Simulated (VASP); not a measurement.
# CuNi2 (P-62m) in VASP: further runs

The runs below take CuNi2 through single point, with PBE.

All numbers are computed with VASP 6.6.1; they aren't measurements. Logs are shortened: lines on timing, memory, paths and dates and some standing lists are left out, and cuts for length are marked.

**1. The cell of the first run**

It takes space group P-62m (No. 189, hexagonal). The conventional cell has a = 4.291 Å, b = 4.291 Å, c = 4.122 Å, α = 90.00°, β = 90.00°, γ = 120.00°. Within 3.3 Å of Cu (site symmetry -6) lie 3 Cu at 2.48 Å and 9 Ni at 2.48 to 2.51 Å. Ni (site symmetry m2m) has 8 Ni at 2.48 to 2.51 Å and 4 Cu at 2.51 Å within 3.3 Å. Ni (site symmetry -62m) has 6 Cu at 2.48 Å and 6 Ni at 2.51 Å within 3.3 Å.

**2. Single point, PBE, collinear spin, ferromagnetic start**

INCAR

```
SYSTEM = CuNi2
  ALGO = Fast
  EDIFF = 1E-6
  ENCUT = 520
  GGA = PE
  ISIF = 2
  ISMEAR = 0
  ISPIN = 2
  LASPH = .True.
  LCHARG = .False.
  LMAXMIX = 4
  LORBIT = 11
  LREAL = .False.
  LWAVE = .False.
  MAGMOM = 0 0 2 2 2 2
  NBANDS = 44
  NELM = 150
  PREC = Accurate
  SIGMA = 0.1
```

KPOINTS

```
k-points
0
Gamma
  6 6 4
  0 0 0
```

POSCAR

```
CuNi2
1.0
    4.2914204200      0.0000000000      0.0000000000
   -2.1457102100      3.7164791000      0.0000000000
    0.0000000000      0.0000000000      4.1221034400
Cu Ni
2 4
Direct
    0.3333333300      0.6666666700      0.5000000000
    0.6666666700      0.3333333300      0.5000000000
    0.0000000000      0.6666666700      0.0000000000
    0.6666666700      0.0000000000      0.0000000000
    0.3333333300      0.3333333300      0.0000000000
    0.0000000000      0.0000000000      0.5000000000
```

Potentials or basis: VASP PAW PBE potentials, release 64 (Cu, Ni).

Started as:

```
> cat potpaw_PBE.64/Cu/POTCAR potpaw_PBE.64/Ni/POTCAR > POTCAR
> mpirun -np 1 vasp_std > vasp.out
```

OUTCAR:

```text
SYSTEM = CuNi2
   EDIFF = 1E-6
   ENCUT = 520
   GGA = PE
   ISIF = 2
   ISMEAR = 0
   ISPIN = 2
   LASPH = .True.
   LORBIT = 11
   LREAL = .False.
   NELM = 150
   PREC = Accurate

 ion  position               nearest neighbor table
   1  0.333  0.667  0.500-   2 2.48   6 2.48   2 2.48   6 2.48   6 2.48   2 2.48   3 2.51   3 2.51
                             4 2.51   4 2.51   5 2.51   5 2.51
   2  0.667  0.333  0.500-   1 2.48   6 2.48   1 2.48   6 2.48   6 2.48   1 2.48   4 2.51   4 2.51
                             3 2.51   3 2.51   5 2.51   5 2.51
   3  0.000  0.667  0.000-   5 2.48   4 2.48   4 2.48   5 2.48   4 2.48   5 2.48   6 2.51   6 2.51
                             1 2.51   1 2.51   2 2.51   2 2.51
   4  0.667  0.000  0.000-   5 2.48   3 2.48   3 2.48   5 2.48   5 2.48   3 2.48   2 2.51   2 2.51
                             6 2.51   6 2.51   1 2.51   1 2.51
   5  0.333  0.333  0.000-   3 2.48   4 2.48   4 2.48   4 2.48   3 2.48   3 2.48   6 2.51   6 2.51
                             1 2.51   1 2.51   2 2.51   2 2.51
   6  0.000  0.000  0.500-   1 2.48   2 2.48   1 2.48   2 2.48   2 2.48   1 2.48   3 2.51   5 2.51
                             3 2.51   5 2.51   4 2.51   4 2.51

  LATTYP: Found a hexagonal cell.
 ALAT       =     4.2914204200
 C/A-ratio  =     0.9605452360

  Lattice vectors:

 A1 = (   4.2914204200,   0.0000000000,   0.0000000000)
 A2 = (  -2.1457102100,   3.7164791000,   0.0000000000)
 A3 = (   0.0000000000,   0.0000000000,   4.1221034400)

Analysis of symmetry for initial positions (statically):
=====================================================================
 Subroutine PRICEL returns:
 Original cell was already a primitive cell.

 Routine SETGRP: Setting up the symmetry group for a
 hexagonal supercell.

 Subroutine GETGRP returns: Found 12 space group operations
 (whereof 12 operations were pure point group operations)
 out of a pool of 24 trial point group operations.

The static configuration has the point symmetry D_3h.

Analysis of symmetry for dynamics (positions and initial velocities):
=====================================================================
 Subroutine PRICEL returns:
 Original cell was already a primitive cell.

 Routine SETGRP: Setting up the symmetry group for a
 hexagonal supercell.

 Subroutine GETGRP returns: Found 12 space group operations
 (whereof 12 operations were pure point group operations)
 out of a pool of 24 trial point group operations.

The dynamic configuration has the point symmetry D_3h.

Analysis of structural, dynamic, and magnetic symmetry:
=====================================================================
 Subroutine PRICEL returns:
 Original cell was already a primitive cell.

 Routine SETGRP: Setting up the symmetry group for a
 hexagonal supercell.

 Subroutine GETGRP returns: Found 12 space group operations
 (whereof 12 operations were pure point group operations)
 out of a pool of 24 trial point group operations.

The overall configuration has the point symmetry D_3h.

 Subroutine INISYM returns: Found 12 space group operations
 (whereof 12 operations are pure point group operations),
 and found     1 'primitive' translations

----------------------------------------------------------------------------------------

                                     Primitive cell

  volume of cell :      65.7433

  direct lattice vectors                    reciprocal lattice vectors
     4.291420420  0.000000000  0.000000000     0.233023079  0.134535938  0.000000000
    -2.145710210  3.716479100  0.000000000     0.000000000  0.269071875  0.000000000
     0.000000000  0.000000000  4.122103440     0.000000000  0.000000000  0.242594591

  length of vectors
     4.291420420  4.291420418  4.122103440     0.269071875  0.269071875  0.242594591

  position of ions in fractional coordinates (direct lattice)
     0.333333330  0.666666670  0.500000000
     0.666666670  0.333333330  0.500000000
     0.000000000  0.666666670  0.000000000
     0.666666670  0.000000000  0.000000000
     0.333333330  0.333333330  0.000000000
     0.000000000  0.000000000  0.500000000

  ion indices of the primitive-cell ions
   primitive index   ion index
                 1           1
                 2           2
                 3           3
[... 54 lines left out ...]
   number of dos      NEDOS =    301   number of ions     NIONS =      6
   total plane-waves  NPLWV =  32768
   dimension x,y,z NGX =    32 NGY =   32 NGZ =   32
   dimension x,y,z NGXF=    64 NGYF=   64 NGZF=   64
   ions per type =               2   4
   NGX,Y,Z   is equivalent  to a cutoff of  12.40, 12.40, 12.91 a.u.
   NGXF,Y,Z  is equivalent  to a cutoff of  24.79, 24.79, 25.81 a.u.
 SYSTEM =  CuNi2
   PREC   = accura    normal or accurate (medium, high low for compatibility)
   ISTART =      0    job   : 0-new  1-cont  2-samecut
   ICHARG =      2    charge: 1-file 2-atom 10-const
   ISPIN  =      2    spin polarized calculation?
   LNONCOLLINEAR =      F non collinear calculations
   LSORBIT =      F    spin-orbit coupling
   LASPH  =      T    aspherical Exc in radial PAW
   ENCUT  =  520.0 eV  38.22 Ry    6.18 a.u.   7.98  7.98  7.66*2*pi/ulx,y,z
   NELM   =    150;   NELMIN=  2; NELMDL= -5     # of ELM steps
   EDIFF  = 0.1E-05   stopping-criterion for ELM
   LREAL  =      F    real-space projection
   EDIFFG = 0.1E-04   stopping-criterion for IOM
   NSW    =      0    number of steps for IOM
   IBRION =     -1    ionic relax: 0-MD 1-quasi-New 2-CG
   NFREE  =      0    steps in history (QN), initial steepest desc. (CG)
   ISIF   =      2    stress and relaxation
   ISYM   =      2    0-nonsym 1-usesym 2-fastsym
   POTIM  = 0.5000    time-step for ionic-motion
   TEBEG  =    0.0;   TEEND  =   0.0 temperature during run
   PSTRESS=    0.0 pullay stress
   NELECT =      62.0000    total number of electrons
   NUPDOWN=      -1.0000    fix difference up-down
   EMIN   =  10.00;   EMAX   =-10.00  energy-range for DOS
   EFERMI =   0.00;   METHOD = LEGACY
   ISMEAR =     0;   SIGMA  =   0.10  broadening in eV -4-tet -1-fermi 0-gaus
   EFERMI_NEDOS =   21; number of points for ismear=-14 and -15
   IALGO  =     68    algorithm
   IMIX   =      4    mixing-type and parameters
     AMIX     =   0.40;   BMIX     =  1.00
     AMIX_MAG =   1.60;   BMIX_MAG =  1.00
  volume/ion in A,a.u.               =      10.96        73.94
  Fermi-wavevector in a.u.,A,eV,Ry     =   1.605418  3.033800 35.067215  2.577368
  Thomas-Fermi vector in A             =   2.701768
   LORBIT       =     11    0 simple, 1 ext, 2 COOP (PROOUT), +10 PAW based schemes
   GGA     = PE    functional components
   LHFCALC =     F    Hartree Fock is set to
   AEXX    =    0.0000 exact exchange contribution
   IVDW    =     0    specifies the selected vdW correction
   LEPSILON=     F    determine dielectric tensor
   LRPA    =     F    only Hartree local field effects (RPA)
 spin polarized calculation
 RMM-DIIS sequential band-by-band and
 Gauss-broadening in eV      SIGMA  =   0.10
  energy-cutoff  :      520.00
  volume of cell :       65.74
 maximum number of plane-waves:      1800
 NGX is ok and might be reduce to    32

 number of electron      61.9999987 magnetization       1.5909266

 Free energy of the ion-electron system (eV)
  ---------------------------------------------------
  ext. energy  EPLUGINS =         0.00000000
  ---------------------------------------------------
  free energy    TOTEN  =       -29.03342347 eV

  energy without entropy =      -28.98604440  energy(sigma->0) =      -29.00973393

 E-fermi :   8.8176     XC(G=0): -13.1899

 val. band max:        8.8172822367   @ k =   0.3333   0.1667   0.0000
 cond. band min:       8.8211509019   @ k =   0.3333   0.3333   0.0000
 fundamental gap:      0.0038686652
 Fermi energy:         8.8175818801

 spin component 1

 k-point     1 :       0.0000    0.0000    0.0000
  band No.  band energies     occupation
      1      -0.2621      1.00000
      2       4.0277      1.00000
      3       5.0499      1.00000
      4       5.0499      1.00000
      5       5.1606      1.00000
      6       5.1606      1.00000
[... 955 lines left out ...]
     42      19.8119      0.00000
     43      25.4909      0.00000
 Fermi energy:         8.8175818801

 spin component 2

 k-point     1 :       0.0000    0.0000    0.0000
  band No.  band energies     occupation
      1      -0.2841      1.00000
      2       4.1468      1.00000
      3       5.1774      1.00000
      4       5.1774      1.00000
      5       5.2424      1.00000
      6       5.2424      1.00000
[... 955 lines left out ...]
     42      19.9183      0.00000
     43      25.4937      0.00000
 [bands above 43 left out]

------------------------ aborting loop because EDIFF is reached ----------------------------------------

  FORCE on cell =-STRESS in cart. coord.  units (eV):
  Direction    XX          YY          ZZ          XY          YZ          ZX
  --------------------------------------------------------------------------------------
  -------------------------------------------------------------------------------------
  Total        2.0765303      2.0765303      1.4865633      0.0000000     -0.0000000      0.0000000
  in kB       50.6054406     50.6054406     36.2278324      0.0000000     -0.0000000      0.0000000
  external PRESSURE =      45.8129045 kB  Pullay stress =       0.0000000 kB

 VOLUME and BASIS-vectors are now :
 -----------------------------------------------------------------------------
  energy-cutoff  :      520.00
  volume of cell :       65.74
      direct lattice vectors                 reciprocal lattice vectors
     4.291420420  0.000000000  0.000000000     0.233023079  0.134535938  0.000000000
    -2.145710210  3.716479100  0.000000000     0.000000000  0.269071875  0.000000000
     0.000000000  0.000000000  4.122103440     0.000000000  0.000000000  0.242594591

 POSITION                                       TOTAL-FORCE (eV/Angst)
 -----------------------------------------------------------------------------------
     -0.00000      2.47765      2.06105        -0.000000     -0.000000      0.000000
      2.14571      1.23883      2.06105        -0.000000     -0.000000      0.000000
     -1.43047      2.47765      0.00000        -0.125265      0.216965      0.000000
      2.86095      0.00000      0.00000         0.250530     -0.000000     -0.000000
      0.71524      1.23883      0.00000        -0.125265     -0.216965     -0.000000
      0.00000      0.00000      2.06105        -0.000000     -0.000000      0.000000
 -----------------------------------------------------------------------------------
    total drift:                               -0.000001     -0.000002     -0.000000

  FREE ENERGIE OF THE ION-ELECTRON SYSTEM (eV)
  ---------------------------------------------------
  free  energy   TOTEN  =       -29.0334234703 eV

  energy  without entropy=      -28.9860443952  energy(sigma->0) =      -29.00973393

 total charge

# of ion       s       p       d       tot
------------------------------------------
    1        0.474   0.441   9.169  10.084
    2        0.474   0.441   9.169  10.084
    3        0.490   0.477   8.344   9.311
    4        0.490   0.477   8.344   9.311
    5        0.490   0.477   8.344   9.311
    6        0.474   0.469   8.368   9.311
--------------------------------------------------
tot          2.892   2.782  51.738  57.413

 magnetization (x)

# of ion       s       p       d       tot
------------------------------------------
    1       -0.002  -0.012   0.020   0.006
    2       -0.002  -0.012   0.020   0.006
    3       -0.004  -0.013   0.442   0.424
    4       -0.004  -0.013   0.442   0.424
    5       -0.004  -0.013   0.442   0.424
    6       -0.002  -0.011   0.365   0.353
--------------------------------------------------
tot         -0.017  -0.075   1.729   1.636
```

Run time: 2.6 min. Hardware: 1 thread of Intel Xeon Platinum 8259CL at 2.50GHz (Skylake/Cascade Lake), shared host; peak memory 0.25 GiB.

Results:

```yaml
Free_energy: -29.0334 eV
Pressure: 4.6 GPa
Largest_force: 0.251 eV/Å
Net_moment: 1.59 μB per cell
Site_moments: Cu +0.01; Ni +0.42, +0.35 (each value once) μB
Valence_electrons_inside_the_program's_atomic_spheres: Cu 10.08; Ni 9.31
```

Forces in eV/Å, atoms in the order of the input:
```
Cu   0.000  0.000  0.000
Cu   0.000  0.000  0.000
Ni  -0.125  0.217  0.000
Ni   0.251  0.000  0.000
Ni  -0.125 -0.217  0.000
Ni   0.000  0.000  0.000
```

Caveat: the k points lie up to 0.38 Å⁻¹ apart.

**3. Single point, PBE, collinear spin, ferromagnetic start**

This run uses another cell than the first one, of 11.22 Å³/atom.

INCAR

```
SYSTEM = CuNi2
  ALGO = Normal
  EDIFF = 1E-7
  ENCUT = 520
  GGA = PE
  ISIF = 2
  ISMEAR = 0
  ISPIN = 2
  LASPH = .True.
  LCHARG = .True.
  LELF = .True.
  LMAXMIX = 4
  LORBIT = 11
  LREAL = .False.
  LVHAR = .True.
  LWAVE = .False.
  MAGMOM = 0 0 2 2 2 2
  NBANDS = 44
  NELM = 150
  PREC = Accurate
  SIGMA = 0.1
```

KPOINTS is that of step 2.

POSCAR

```
CuNi2
1.0
    4.3331786378      0.0000000000      0.0000000000
   -2.1665893189      3.7526427795      0.0000000000
    0.0000000000      0.0000000000      4.1387468225
Cu Ni
2 4
Direct
    0.3333333333      0.6666666667      0.5000000000
    0.6666666667      0.3333333333      0.5000000000
    0.0000000000      0.6717000176      0.0000000000
    0.6717000176      0.0000000000      0.0000000000
    0.3282999824      0.3282999824      0.0000000000
    0.0000000000      0.0000000000      0.5000000000
```

Potentials or basis: VASP PAW PBE potentials, release 64 (Cu, Ni).

Started as:

```
> cat potpaw_PBE.64/Cu/POTCAR potpaw_PBE.64/Ni/POTCAR > POTCAR
> mpirun -np 1 vasp_std > vasp.out
```

Run time: 2.2 min. Hardware: 1 thread of Intel Xeon Platinum 8259CL at 2.50GHz (Skylake/Cascade Lake), shared host; peak memory 0.26 GiB.

The run converged. Its results:

| Quantity | Value |
| --- | --- |
| Free energy | -29.0668 eV |
| Pressure | 0.2 GPa |
| Largest force | 0.033 eV/Å |
| Net moment | 1.60 μB per cell |
| Site moments | Cu +0.00; Ni +0.43, +0.36 (each value once) μB |
| Valence electrons inside the program's atomic spheres | Cu 10.05; Ni 9.27, 9.28 (each value once) |

Forces in eV/Å, atoms in the order of the input:
```
Cu   0.000  0.000  0.000
Cu   0.000  0.000  0.000
Ni  -0.016  0.029  0.000
Ni   0.033  0.000  0.000
Ni  -0.016 -0.029  0.000
Ni   0.000  0.000  0.000
```

Stress tensor (GPa, compression positive):
```
0.26 0.00 0.00
0.00 0.26 0.00
0.00 0.00 0.18
```

Levels at points of the mesh, in eV from the Fermi level:
Spin up:
| k point | band 29 | band 30 | band 31 | band 32 | band 33 | band 34 | band 35 | band 36 |
| --- | --- | --- | --- | --- | --- | --- | --- | --- |
| (0.00, 0.00, 0.00) | -0.67 | -0.48 | -0.48 | -0.46 | 4.19 | 4.19 | 4.65 | 4.81 |
| (0.50, 0.00, 0.00) | -0.62 | -0.47 | -0.42 | -0.24 | 1.09 | 2.86 | 4.63 | 4.74 |
| (0.00, 0.00, 0.50) | -0.64 | -0.47 | -0.44 | -0.44 | 5.10 | 5.10 | 5.40 | 5.51 |
| (0.50, 0.00, 0.50) | -0.53 | -0.40 | -0.24 | -0.12 | -0.03 | -0.02 | 1.27 | 1.48 |
Spin down:
| k point | band 26 | band 27 | band 28 | band 29 | band 30 | band 31 | band 32 | band 33 | band 34 | band 35 |
| --- | --- | --- | --- | --- | --- | --- | --- | --- | --- | --- |
| (0.00, 0.00, 0.00) | -0.38 | -0.38 | -0.31 | -0.23 | -0.23 | -0.05 | -0.05 | 4.31 | 4.31 | 4.76 |
| (0.50, 0.00, 0.00) | -0.48 | -0.31 | -0.19 | -0.16 | -0.06 | -0.02 | 0.31 | 1.29 | 3.06 | 4.71 |
| (0.00, 0.00, 0.50) | -0.82 | -0.81 | -0.25 | -0.25 | -0.13 | 0.08 | 0.08 | 5.12 | 5.12 | 5.54 |
| (0.50, 0.00, 0.50) | -0.38 | -0.26 | -0.21 | -0.10 | 0.00 | 0.16 | 0.29 | 0.31 | 0.39 | 1.32 |

Caveat: the k points lie up to 0.38 Å⁻¹ apart.
